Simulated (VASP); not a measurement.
# BN (Cmcm) in VASP: single point with PBE+D3(BJ)

Aim: the single point of BN with PBE+D3(BJ).

Program: VASP 6.6.1. These are calculated values, not measurements. Logs are shortened: lines on timing, memory, paths and dates and some standing lists are left out, and cuts for length are marked.

## Step 1: The cell of the first run

Symmetry: Cmcm, No. 63, orthorhombic system. The conventional cell has a = 2.506 Å, b = 4.341 Å, c = 6.617 Å, α = 90.00°, β = 90.00°, γ = 90.00°. Within 1.9 Å of B (site symmetry m2m) lie 3 N at 1.45 Å. N (site symmetry m2m) has 3 B at 1.45 Å within 1.9 Å.

## Step 2: Single point, PBE+D3(BJ)

Contents of INCAR:

```
SYSTEM = BN
  PREC = Accurate
  ENCUT = 600
  EDIFF = 1E-6
  ISMEAR = 0
  SIGMA = 0.05
  LREAL = .False.
  LASPH = .True.
  NELM = 120
  ALGO = Normal
  ISIF = 2
  LWAVE = .False.
  LCHARG = .True.
  GGA = PE
  IVDW = 12
  LELF = .True.
  LVHAR = .True.
  NBANDS = 16
  GGA_COMPAT = .False.
```

Contents of KPOINTS:

```
Automatic mesh
0
Gamma
  15 15 5
  0 0 0
```

Contents of POSCAR:

```
BN
1.0
    2.5064381127      0.0000000000      0.0000000000
   -1.2532190564      2.1706390786      0.0000000000
    0.0000000000      0.0000000000      6.6168474520
B N
2 2
Direct
    0.3471541478      0.6943082956      0.2500000000
    0.6528458522      0.3056917044      0.7500000000
    0.3195292851      0.6390585701      0.7500000000
    0.6804707149      0.3609414299      0.2500000000
```

Potentials or basis: VASP PAW PBE potentials, release 64 (B, N).

Started as:

```console
$ cat potpaw_PBE.64/B/POTCAR potpaw_PBE.64/N/POTCAR > POTCAR
$ mpirun -np 1 vasp_std > vasp.out
```

OUTCAR:

```text
SYSTEM = BN
   PREC = Accurate
   ENCUT = 600
   EDIFF = 1E-6
   ISMEAR = 0
   LREAL = .False.
   LASPH = .True.
   NELM = 120
   ISIF = 2
   GGA = PE
   IVDW = 12
 IVDW          = 12

 ion  position               nearest neighbor table
   1  0.347  0.694  0.250-   4 1.45   4 1.45   4 1.45
   2  0.653  0.306  0.750-   3 1.45   3 1.45   3 1.45
   3  0.320  0.639  0.750-   2 1.45   2 1.45   2 1.45
   4  0.680  0.361  0.250-   1 1.45   1 1.45   1 1.45

  LATTYP: Found a hexagonal cell.
 ALAT       =     2.5064381127
 C/A-ratio  =     2.6399404870

  Lattice vectors:

 A1 = (   2.5064381127,   0.0000000000,   0.0000000000)
 A2 = (  -1.2532190564,   2.1706390786,   0.0000000000)
 A3 = (   0.0000000000,   0.0000000000,   6.6168474520)

Analysis of symmetry for initial positions (statically):
=====================================================================
 Subroutine PRICEL returns:
 Original cell was already a primitive cell.

 Routine SETGRP: Setting up the symmetry group for a
 hexagonal supercell.

 Subroutine GETGRP returns: Found  8 space group operations
 (whereof  4 operations were pure point group operations)
 out of a pool of 24 trial point group operations.

The static configuration has the point symmetry C_2h.
 The point group associated with its full space group is D_2h.

Analysis of symmetry for dynamics (positions and initial velocities):
=====================================================================
 Subroutine PRICEL returns:
 Original cell was already a primitive cell.

 Routine SETGRP: Setting up the symmetry group for a
 hexagonal supercell.

 Subroutine GETGRP returns: Found  8 space group operations
 (whereof  4 operations were pure point group operations)
 out of a pool of 24 trial point group operations.

The dynamic configuration has the point symmetry C_2h.
 The point group associated with its full space group is D_2h.

 Subroutine INISYM returns: Found  8 space group operations
 (whereof  4 operations are pure point group operations),
 and found     1 'primitive' translations

----------------------------------------------------------------------------------------

                                     Primitive cell

  volume of cell :      35.9994

  direct lattice vectors                    reciprocal lattice vectors
     2.506438113  0.000000000  0.000000000     0.398972548  0.230346908  0.000000000
    -1.253219056  2.170639079  0.000000000     0.000000000  0.460693816  0.000000000
     0.000000000  0.000000000  6.616847452     0.000000000  0.000000000  0.151129372

  length of vectors
     2.506438113  2.506438113  6.616847452     0.460693816  0.460693816  0.151129372

  position of ions in fractional coordinates (direct lattice)
     0.347154148  0.694308296  0.250000000
     0.652845852  0.305691704  0.750000000
     0.319529285  0.639058570  0.750000000
     0.680470715  0.360941430  0.250000000

  ion indices of the primitive-cell ions
   primitive index   ion index
                 1           1
                 2           2
                 3           3
                 4           4

----------------------------------------------------------------------------------------

 KPOINTS: Automatic mesh

Automatic generation of k-mesh.
 Grid dimensions read from file:
 generate k-points for:   15   15    5

 Generating k-lattice:

  Cartesian coordinates                     Fractional coordinates (reciprocal lattice)
     0.026598170  0.015356461  0.000000000     0.066666667  0.000000000  0.000000000
     0.000000000  0.030712921  0.000000000     0.000000000  0.066666667  0.000000000
     0.000000000  0.000000000  0.030225874     0.000000000  0.000000000  0.200000000

  Length of vectors
     0.030712921  0.030712921  0.030225874

  Shift w.r.t. Gamma in fractional coordinates (k-lattice)
     0.000000000  0.000000000  0.000000000

 Subroutine IBZKPT returns following result:
 ===========================================

 Found    192 irreducible k-points:

 Following reciprocal coordinates:
            Coordinates               Weight
  0.000000  0.000000  0.000000      1.000000
  0.066667 -0.000000  0.000000      4.000000
  0.000000  0.066667  0.000000      2.000000
  0.133333  0.000000  0.000000      4.000000
  0.000000  0.133333  0.000000      2.000000
  0.200000  0.000000  0.000000      4.000000
[... 16 lines left out ...]
 -0.266667  0.200000  0.000000      4.000000
  0.266667  0.066667  0.000000      4.000000
 [... further k-points ...]
   k-points           NKPTS =    192   k-points in BZ     NKDIM =    192   number of bands    NBANDS=     16
   number of dos      NEDOS =    301   number of ions     NIONS =      4
   total plane-waves  NPLWV =  21600
   dimension x,y,z NGX =    20 NGY =   20 NGZ =   54
   dimension x,y,z NGXF=    40 NGYF=   40 NGZF=  108
   ions per type =               2   2
   NGX,Y,Z   is equivalent  to a cutoff of  13.27, 13.27, 13.57 a.u.
   NGXF,Y,Z  is equivalent  to a cutoff of  26.53, 26.53, 27.13 a.u.
 SYSTEM =  BN
   PREC   = accura    normal or accurate (medium, high low for compatibility)
   ISTART =      0    job   : 0-new  1-cont  2-samecut
   ICHARG =      2    charge: 1-file 2-atom 10-const
   ISPIN  =      1    spin polarized calculation?
   LNONCOLLINEAR =      F non collinear calculations
   LSORBIT =      F    spin-orbit coupling
   LASPH  =      T    aspherical Exc in radial PAW
   ENCUT  =  600.0 eV  44.10 Ry    6.64 a.u.   5.01  5.01 13.22*2*pi/ulx,y,z
   NELM   =    120;   NELMIN=  2; NELMDL= -5     # of ELM steps
   EDIFF  = 0.1E-05   stopping-criterion for ELM
   LREAL  =      F    real-space projection
   EDIFFG = 0.1E-04   stopping-criterion for IOM
   NSW    =      0    number of steps for IOM
   IBRION =     -1    ionic relax: 0-MD 1-quasi-New 2-CG
   NFREE  =      0    steps in history (QN), initial steepest desc. (CG)
   ISIF   =      2    stress and relaxation
   ISYM   =      2    0-nonsym 1-usesym 2-fastsym
   POTIM  = 0.5000    time-step for ionic-motion
   TEBEG  =    0.0;   TEEND  =   0.0 temperature during run
   PSTRESS=    0.0 pullay stress
   NELECT =      16.0000    total number of electrons
   NUPDOWN=      -1.0000    fix difference up-down
   EMIN   =  10.00;   EMAX   =-10.00  energy-range for DOS
   EFERMI =   0.00;   METHOD = LEGACY
   ISMEAR =     0;   SIGMA  =   0.05  broadening in eV -4-tet -1-fermi 0-gaus
   EFERMI_NEDOS =   21; number of points for ismear=-14 and -15
   IALGO  =     38    algorithm
   IMIX   =      4    mixing-type and parameters
     AMIX     =   0.40;   BMIX     =  1.00
     AMIX_MAG =   1.60;   BMIX_MAG =  1.00
  volume/ion in A,a.u.               =       9.00        60.73
  Fermi-wavevector in a.u.,A,eV,Ry     =   1.249347  2.360923 21.236882  1.560867
  Thomas-Fermi vector in A             =   2.383391
   LORBIT       =      0    0 simple, 1 ext, 2 COOP (PROOUT), +10 PAW based schemes
   GGA     = PE    functional components
   LHFCALC =     F    Hartree Fock is set to
   AEXX    =    0.0000 exact exchange contribution
   IVDW    =    12    specifies the selected vdW correction
   LEPSILON=     F    determine dielectric tensor
   LRPA    =     F    only Hartree local field effects (RPA)
 non-spin polarized calculation
 Gauss-broadening in eV      SIGMA  =   0.05
  energy-cutoff  :      600.00
  volume of cell :       36.00
 maximum number of plane-waves:      1224
   NGX =  9   NGY =  9   NGZ = 27

 number of electron      15.9999999 magnetization

 Free energy of the ion-electron system (eV)
  ---------------------------------------------------
  ext. energy  EPLUGINS =         0.00000000
  ---------------------------------------------------
  free energy    TOTEN  =       -35.15767047 eV

  energy without entropy =      -35.15767047  energy(sigma->0) =      -35.15767047

 E-fermi :   2.5856     XC(G=0): -10.0878

 val. band max:        2.3691219361   @ k =  -0.2667  -0.4000   0.0000
 cond. band min:       6.4028101001   @ k =  -0.0667  -0.4667   0.0000
 fundamental gap:      4.0336881639
 Fermi energy:         2.5856491808

 k-point     1 :       0.0000    0.0000    0.0000
  band No.  band energies     occupation
      1     -15.4964      2.00000
      2     -15.1939      2.00000
      3      -3.9259      2.00000
      4      -1.7619      2.00000
      5       0.9550      2.00000
      6       0.9558      2.00000
[... 8 lines left out ...]
     15      14.4938      0.00000
     16      15.2920      0.00000

 k-point     2 :       0.0667   -0.0000    0.0000
  band No.  band energies     occupation
      1     -15.4094      2.00000
      2     -15.1099      2.00000
      3      -3.8066      2.00000
      4      -1.6551      2.00000
      5       0.5924      2.00000
      6       0.6275      2.00000
[... 8 lines left out ...]
     15      14.8176      0.00000
     16      14.9651      0.00000

 k-point     3 :       0.0000    0.0667    0.0000
  band No.  band energies     occupation
      1     -15.4094      2.00000
      2     -15.1099      2.00000
      3      -3.8066      2.00000
      4      -1.6549      2.00000
      5       0.5916      2.00000
      6       0.6245      2.00000
[... 8 lines left out ...]
     15      14.8207      0.00000
     16      14.9673      0.00000

 k-point     4 :       0.1333    0.0000    0.0000
  band No.  band energies     occupation
      1     -15.1512      2.00000
      2     -14.8609      2.00000
      3      -3.4511      2.00000
      4      -1.3383      2.00000
      5      -0.3785      2.00000
      6      -0.3436      2.00000
[... 8 lines left out ...]
     15      15.3822      0.00000
     16      15.6127      0.00000
[... 324 lines left out ...]
 k-point    22 :      -0.0667    0.2667    0.0000
  band No.  band energies     occupation
      1     -14.4069      2.00000
      2     -14.1444      2.00000
      3      -2.4975      2.00000
      4      -2.4321      2.00000
      5      -2.4137      2.00000
      6      -0.7424      2.00000
[... 8 lines left out ...]
     15      17.5164      0.00000
     16      17.7024      0.00000

 k-point    23 :      -0.2667    0.2000    0.0000
  band No.  band energies     occupation
      1     -14.4063      2.00000
      2     -14.1450      2.00000
      3      -2.4885      2.00000
      4      -2.4380      2.00000
      5      -2.4125      2.00000
      6      -0.7443      2.00000
[... 8 lines left out ...]
     15      17.4931      0.00000
     16      17.5922      0.00000

 k-point    24 :       0.2667    0.0667    0.0000
  band No.  band energies     occupation
      1     -13.7937      2.00000
      2     -13.5606      2.00000
      3      -3.9055      2.00000
      4      -3.8401      2.00000
      5      -1.5359      2.00000
      6      -1.3045      2.00000
[... 8 lines left out ...]
     15      17.4237      0.00000
     16      19.1966      0.00000

 [... further k-points ...]

------------------------ aborting loop because EDIFF is reached ----------------------------------------

 Edisp (eV)   -0.56593

 E8    (eV) :    -0.1658

  FORCE on cell =-STRESS in cart. coord.  units (eV):
  Direction    XX          YY          ZZ          XY          YZ          ZX
  --------------------------------------------------------------------------------------
  -------------------------------------------------------------------------------------
  Total       0.01174    -0.02837    -0.04899     0.00000     0.00000     0.00000
  in kB       0.52257    -1.26248    -2.18028     0.00000     0.00000     0.00000
  external pressure =       -0.97 kB  Pullay stress =        0.00 kB

 VOLUME and BASIS-vectors are now :
 -----------------------------------------------------------------------------
  energy-cutoff  :      600.00
  volume of cell :       36.00
      direct lattice vectors                 reciprocal lattice vectors
     2.506438113  0.000000000  0.000000000     0.398972548  0.230346908  0.000000000
    -1.253219056  2.170639079  0.000000000     0.000000000  0.460693816  0.000000000
     0.000000000  0.000000000  6.616847452     0.000000000  0.000000000  0.151129372

 POSITION                                       TOTAL-FORCE (eV/Angst)
 -----------------------------------------------------------------------------------
     -0.00000      1.50709      1.65421         0.000000     -0.005844      0.000000
      1.25322      0.66355      4.96264        -0.000000      0.005844      0.000000
      0.00000      1.38717      4.96264        -0.000000      0.004511     -0.000000
      1.25322      0.78347      1.65421         0.000000     -0.004511      0.000000
 -----------------------------------------------------------------------------------
    total drift:                               -0.000000      0.000000     -0.000000

  FREE ENERGIE OF THE ION-ELECTRON SYSTEM (eV)
  ---------------------------------------------------
  free  energy   TOTEN  =       -35.7235988838 eV

  energy  without entropy=      -35.7235988838  energy(sigma->0) =      -35.72359888
```

It took 83 s on 1 thread of AMD EPYC 7R13 (Zen 3), shared host; peak memory 0.22 GiB.

What came out:

- Free energy: -35.7236 eV
- Pressure: -0.1 GPa
- Largest force: 0.006 eV/Å
- Band gap on the k mesh: 4.03 eV (least direct gap 4.39 eV)
- Dispersion energy per atom: -0.141 eV

Forces in eV/Å, atoms in the order of the input:
```
B    0.000 -0.006  0.000
B    0.000  0.006  0.000
N    0.000  0.005  0.000
N    0.000 -0.005  0.000
```

A k mesh can miss the band edges.
